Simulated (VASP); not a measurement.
# AlIr (Pm-3m) in VASP: single point with LDA

Aim: the single point of AlIr with LDA.

Everything below comes from runs of VASP 6.6.1. Logs are shortened: lines on timing, memory, paths and dates and some standing lists are left out, and cuts for length are marked.

## 1. The cell of the first run

The structure is cubic, space group Pm-3m (No. 221). The conventional cell has a = 2.995 Å, b = 2.995 Å, c = 2.995 Å, α = 90.00°, β = 90.00°, γ = 90.00°. Al (site symmetry m-3m) has 8 Ir at 2.59 Å and 6 Al at 2.99 Å within 3.4 Å. Within 3.4 Å of Ir (site symmetry m-3m) lie 8 Al at 2.59 Å and 6 Ir at 2.99 Å.

## 2. Single point, LDA

INCAR reads:

```
PREC     = Accurate       # precision mode
ENCUT    = 560            # plane-wave cutoff, eV
EDIFF    = 1E-6           # SCF threshold, eV
ISMEAR   = 1              # smearing method
SIGMA    = 0.1            # smearing width, eV
LREAL    = False          # projectors in reciprocal space
LASPH    = True           # aspherical terms in the spheres
NELM     = 120            # most SCF steps
ALGO     = Normal         # electronic algorithm
ISIF     = 2              # what is computed and relaxed
LWAVE    = False          # write WAVECAR
LCHARG   = True           # write CHGCAR
LELF     = True           # ELF
LVHAR    = True         
NBANDS   = 17             # bands
GGA_COMPAT= False
```

KPOINTS reads:

```
Automatic mesh
0
Gamma
  11 11 11
```

POSCAR reads:

```
AlIr
1.0
    2.9945550000      0.0000000000      0.0000000000
    0.0000000000      2.9945550000      0.0000000000
    0.0000000000      0.0000000000      2.9945550000
Al Ir
1 1
Direct
    0.0000000000      0.0000000000      0.0000000000
    0.5000000000      0.5000000000      0.5000000000
```

Potentials or basis: VASP PAW LDA potentials, release 64 (Al, Ir_sv_GW).

Launch:

```console
cat potpaw_LDA.64/Al/POTCAR potpaw_LDA.64/Ir_sv_GW/POTCAR > POTCAR
mpirun -np 1 vasp_std > vasp.out
```

OUTCAR:

```text
PREC = Accurate
   ENCUT = 560
   EDIFF = 1E-6
   ISMEAR = 1
   LREAL = False
   LASPH = True
   NELM = 120
   ISIF = 2

 ion  position               nearest neighbor table
   1  0.000  0.000  0.000-   2 2.59   2 2.59   2 2.59   2 2.59   2 2.59   2 2.59   2 2.59   2 2.59

   2  0.500  0.500  0.500-   1 2.59   1 2.59   1 2.59   1 2.59   1 2.59   1 2.59   1 2.59   1 2.59

  LATTYP: Found a simple cubic cell.
 ALAT       =     2.9945550000

  Lattice vectors:

 A1 = (   2.9945550000,   0.0000000000,   0.0000000000)
 A2 = (   0.0000000000,   2.9945550000,   0.0000000000)
 A3 = (   0.0000000000,   0.0000000000,   2.9945550000)

Analysis of symmetry for initial positions (statically):
=====================================================================
 Subroutine PRICEL returns:
 Original cell was already a primitive cell.

 Routine SETGRP: Setting up the symmetry group for a
 simple cubic supercell.

 Subroutine GETGRP returns: Found 48 space group operations
 (whereof 48 operations were pure point group operations)
 out of a pool of 48 trial point group operations.

The static configuration has the point symmetry O_h .

Analysis of symmetry for dynamics (positions and initial velocities):
=====================================================================
 Subroutine PRICEL returns:
 Original cell was already a primitive cell.

 Routine SETGRP: Setting up the symmetry group for a
 simple cubic supercell.

 Subroutine GETGRP returns: Found 48 space group operations
 (whereof 48 operations were pure point group operations)
 out of a pool of 48 trial point group operations.

The dynamic configuration has the point symmetry O_h .

 Subroutine INISYM returns: Found 48 space group operations
 (whereof 48 operations are pure point group operations),
 and found     1 'primitive' translations

----------------------------------------------------------------------------------------

                                     Primitive cell

  volume of cell :      26.8533

  direct lattice vectors                    reciprocal lattice vectors
     2.994555000  0.000000000  0.000000000     0.333939433  0.000000000  0.000000000
     0.000000000  2.994555000  0.000000000     0.000000000  0.333939433  0.000000000
     0.000000000  0.000000000  2.994555000     0.000000000  0.000000000  0.333939433

  length of vectors
     2.994555000  2.994555000  2.994555000     0.333939433  0.333939433  0.333939433

  position of ions in fractional coordinates (direct lattice)
     0.000000000  0.000000000  0.000000000
     0.500000000  0.500000000  0.500000000

  ion indices of the primitive-cell ions
   primitive index   ion index
                 1           1
                 2           2

----------------------------------------------------------------------------------------

 KPOINTS: Automatic mesh

Automatic generation of k-mesh.
 Grid dimensions read from file:
 generate k-points for:   11   11   11

 Generating k-lattice:

  Cartesian coordinates                     Fractional coordinates (reciprocal lattice)
     0.030358130  0.000000000  0.000000000     0.090909091  0.000000000  0.000000000
     0.000000000  0.030358130  0.000000000     0.000000000  0.090909091  0.000000000
     0.000000000  0.000000000  0.030358130     0.000000000  0.000000000  0.090909091

  Length of vectors
     0.030358130  0.030358130  0.030358130

  Shift w.r.t. Gamma in fractional coordinates (k-lattice)
     0.000000000  0.000000000  0.000000000

 Subroutine IBZKPT returns following result:
 ===========================================

 Found     56 irreducible k-points:

 Following reciprocal coordinates:
            Coordinates               Weight
  0.000000  0.000000  0.000000      1.000000
  0.090909  0.000000  0.000000      6.000000
  0.181818  0.000000  0.000000      6.000000
  0.272727  0.000000  0.000000      6.000000
  0.363636  0.000000  0.000000      6.000000
  0.454545  0.000000  0.000000      6.000000
[... 16 lines left out ...]
  0.181818  0.090909  0.090909     24.000000
  0.272727  0.090909  0.090909     24.000000
 [... further k-points ...]
   k-points           NKPTS =     56   k-points in BZ     NKDIM =     56   number of bands    NBANDS=     17
   number of dos      NEDOS =    301   number of ions     NIONS =      2
   total plane-waves  NPLWV =  13824
   dimension x,y,z NGX =    24 NGY =   24 NGZ =   24
   dimension x,y,z NGXF=    48 NGYF=   48 NGZF=   48
   ions per type =               1   1
   NGX,Y,Z   is equivalent  to a cutoff of  13.32, 13.32, 13.32 a.u.
   NGXF,Y,Z  is equivalent  to a cutoff of  26.65, 26.65, 26.65 a.u.
 SYSTEM =  unknown system
   PREC   = accura    normal or accurate (medium, high low for compatibility)
   ISTART =      0    job   : 0-new  1-cont  2-samecut
   ICHARG =      2    charge: 1-file 2-atom 10-const
   ISPIN  =      1    spin polarized calculation?
   LNONCOLLINEAR =      F non collinear calculations
   LSORBIT =      F    spin-orbit coupling
   LASPH  =      T    aspherical Exc in radial PAW
   ENCUT  =  560.0 eV  41.16 Ry    6.42 a.u.   5.78  5.78  5.78*2*pi/ulx,y,z
   NELM   =    120;   NELMIN=  2; NELMDL= -5     # of ELM steps
   EDIFF  = 0.1E-05   stopping-criterion for ELM
   LREAL  =      F    real-space projection
   EDIFFG = 0.1E-04   stopping-criterion for IOM
   NSW    =      0    number of steps for IOM
   IBRION =     -1    ionic relax: 0-MD 1-quasi-New 2-CG
   NFREE  =      0    steps in history (QN), initial steepest desc. (CG)
   ISIF   =      2    stress and relaxation
   ISYM   =      2    0-nonsym 1-usesym 2-fastsym
   POTIM  = 0.5000    time-step for ionic-motion
   TEBEG  =    0.0;   TEEND  =   0.0 temperature during run
   PSTRESS=    0.0 pullay stress
   NELECT =      20.0000    total number of electrons
   NUPDOWN=      -1.0000    fix difference up-down
   EMIN   =  10.00;   EMAX   =-10.00  energy-range for DOS
   EFERMI =   0.00;   METHOD = LEGACY
   ISMEAR =     1;   SIGMA  =   0.10  broadening in eV -4-tet -1-fermi 0-gaus
   EFERMI_NEDOS =   21; number of points for ismear=-14 and -15
   IALGO  =     38    algorithm
   IMIX   =      4    mixing-type and parameters
     AMIX     =   0.40;   BMIX     =  1.00
     AMIX_MAG =   1.60;   BMIX_MAG =  1.00
  volume/ion in A,a.u.               =      13.43        90.61
  Fermi-wavevector in a.u.,A,eV,Ry     =   1.483950  2.804258 29.961484  2.202107
  Thomas-Fermi vector in A             =   2.597547
   LORBIT       =      0    0 simple, 1 ext, 2 COOP (PROOUT), +10 PAW based schemes
   GGA     = CA    functional components
   LHFCALC =     F    Hartree Fock is set to
   AEXX    =    0.0000 exact exchange contribution
   IVDW    =     0    specifies the selected vdW correction
   LEPSILON=     F    determine dielectric tensor
   LRPA    =     F    only Hartree local field effects (RPA)
 non-spin polarized calculation
 Methfessel and Paxton  Order N= 1 SIGMA  =   0.10
  energy-cutoff  :      560.00
  volume of cell :       26.85
 maximum number of plane-waves:       819
 NGX is ok and might be reduce to    24

 number of electron      20.0000001 magnetization

 Free energy of the ion-electron system (eV)
  ---------------------------------------------------
  ext. energy  EPLUGINS =         0.00000000
  ---------------------------------------------------
  free energy    TOTEN  =       -17.00310080 eV

  energy without entropy =      -17.00319472  energy(sigma->0) =      -17.00313211

 E-fermi :  11.8902     XC(G=0): -13.1416

 val. band max:       11.8453692744   @ k =   0.4545   0.4545   0.0909
 cond. band min:      12.0444961456   @ k =   0.4545   0.3636   0.0000
 fundamental gap:      0.1991268713
 Fermi energy:        11.8902468678

 k-point     1 :       0.0000    0.0000    0.0000
  band No.  band energies     occupation
      1     -80.4128      2.00000
      2     -37.4626      2.00000
      3     -37.4626      2.00000
      4     -37.4626      2.00000
      5      -0.2896      2.00000
      6       6.0931      2.00000
[... 9 lines left out ...]
     16      23.3586      0.00000
     17      29.8930      0.00000

 k-point     2 :       0.0909    0.0000    0.0000
  band No.  band energies     occupation
      1     -80.4122      2.00000
      2     -37.4753      2.00000
      3     -37.4615      2.00000
      4     -37.4615      2.00000
      5      -0.1224      2.00000
      6       6.1473      2.00000
[... 9 lines left out ...]
     16      24.0746      0.00000
     17      29.4949      0.00000

 k-point     3 :       0.1818    0.0000    0.0000
  band No.  band energies     occupation
      1     -80.4112      2.00000
      2     -37.5099      2.00000
      3     -37.4587      2.00000
      4     -37.4587      2.00000
      5       0.3653      2.00000
      6       6.2896      2.00000
[... 9 lines left out ...]
     16      26.1826      0.00000
     17      28.2140      0.00000

 k-point     4 :       0.2727    0.0000    0.0000
  band No.  band energies     occupation
      1     -80.4096      2.00000
      2     -37.5545      2.00000
      3     -37.4551      2.00000
      4     -37.4551      2.00000
      5       1.1326      2.00000
      6       6.2433      2.00000
[... 9 lines left out ...]
     16      26.5849      0.00000
     17      26.5849      0.00000
[... 343 lines left out ...]
      1     -80.4114      2.00000
      2     -37.4740      2.00000
      3     -37.4729      2.00000
      4     -37.4729      2.00000
      5       0.2082      2.00000
      6       6.2826      2.00000
[... 9 lines left out ...]
     16      25.0130      0.00000
     17      28.9321      0.00000

 k-point    23 :       0.1818    0.0909    0.0909
  band No.  band energies     occupation
      1     -80.4103      2.00000
      2     -37.5075      2.00000
      3     -37.4708      2.00000
      4     -37.4701      2.00000
      5       0.6878      2.00000
      6       6.4297      2.00000
[... 9 lines left out ...]
     16      26.4284      0.00000
     17      27.1336      0.00000

 k-point    24 :       0.2727    0.0909    0.0909
  band No.  band energies     occupation
      1     -80.4089      2.00000
      2     -37.5521      2.00000
      3     -37.4673      2.00000
      4     -37.4664      2.00000
      5       1.4407      2.00000
      6       6.3647      2.00000
[... 9 lines left out ...]
     16      25.2084      0.00000
     17      26.6786      0.00000

 [... further k-points ...]
[... 5 lines left out ...]
  --------------------------------------------------------------------------------------
  -------------------------------------------------------------------------------------
  Total       -1.0838622     -1.0838622     -1.0838622     -0.0000000      0.0000000     -0.0000000
  in kB      -64.6677505    -64.6677505    -64.6677505     -0.0000000      0.0000000     -0.0000000
  external PRESSURE =     -64.6677505 kB  Pullay stress =       0.0000000 kB

 VOLUME and BASIS-vectors are now :
 -----------------------------------------------------------------------------
  energy-cutoff  :      560.00
  volume of cell :       26.85
      direct lattice vectors                 reciprocal lattice vectors
     2.994555000  0.000000000  0.000000000     0.333939433  0.000000000  0.000000000
     0.000000000  2.994555000  0.000000000     0.000000000  0.333939433  0.000000000
     0.000000000  0.000000000  2.994555000     0.000000000  0.000000000  0.333939433

 POSITION                                       TOTAL-FORCE (eV/Angst)
 -----------------------------------------------------------------------------------
      0.00000      0.00000      0.00000         0.000000      0.000000      0.000000
      1.49728      1.49728      1.49728         0.000000      0.000000      0.000000
 -----------------------------------------------------------------------------------
    total drift:                                0.000000     -0.000000     -0.000000

  FREE ENERGIE OF THE ION-ELECTRON SYSTEM (eV)
  ---------------------------------------------------
  free  energy   TOTEN  =       -17.0031008000 eV

  energy  without entropy=      -17.0031947182  energy(sigma->0) =      -17.00313211
```

Wall time 20 s (1 thread of AMD EPYC 7R13 (Zen 3), shared host); peak memory 0.12 GiB.

What came out:

```yaml
Free_energy: -17.0031 eV
Pressure: -6.5 GPa
Band_gap_on_the_k_mesh: zero (bands 10 and 11 overlap by 1.26 eV)
```

Caveat: the cell stands under tension; spin-orbit coupling is left out, which moves the levels of the heavy elements.

The gap in the log of VASP goes by the Fermi energy; the results here count the filled bands.